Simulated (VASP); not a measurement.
Runs of VASP 6.6.1 on PbSO. The structure is that of space group P3m1 (No. 156), or close to it. The cells are those of the table. 

```tsv
level	potentials or basis	cell	gap on the mesh (eV)	largest force (eV/Å)	work function (eV)
r2SCAN	VASP PAW PBE potentials, release 64 (Pb_d, O, S)	a = 3.480, b = 3.480, c = 29.781 Å, angles 90.0, 90.0, 120.0°, 3 atoms	none	(b)	-
PBE	VASP PAW PBE potentials, release 64 (Pb_d, O, S)	a = 3.519, b = 3.519, c = 29.781 Å, angles 90.0, 90.0, 120.0°, 3 atoms	none	(a)	-
LDA	VASP PAW LDA potentials, release 64 (Pb_d, O, S)	a = 3.480, b = 3.480, c = 29.781 Å, angles 90.0, 90.0, 120.0°, 3 atoms	none	0.20	7.10
PBE	VASP PAW PBE potentials, release 64 (Pb_d, O, S)	a = 3.480, b = 3.480, c = 29.781 Å, angles 90.0, 90.0, 120.0°, 3 atoms	none	0.39	6.73
```

Alike in all rows: task single point; no spin polarisation; k mesh 12 × 12 × 1; cutoff (eV) 520; smearing fermi-dirac 0.02 eV.

Q: Fill in the values left out.

A: (a) 0.02; (b) 0.07.

Caveats: spin-orbit coupling is left out, which moves the levels of the heavy elements; the PAW data sets were made with another functional, which shifts forces and pressure a little (some runs).

A k mesh can miss the band edges, and the runs leave out spin-orbit coupling on Pb.

A gap of «none» marks levels without a gap at the run's occupations.

Wall time of the runs with 3 atoms in the input: LDA single point, 3.2 min; PBE single point (2 runs), 3 to 3.6 min each; r2SCAN single point, 15 min. They ran on one MPI rank of Intel Xeon Platinum 8259CL (Skylake/Cascade Lake). Launch command: `mpirun -np 1 vasp_std > vasp.out`. This isn't a like-for-like benchmark. The hosts were shared with other jobs.
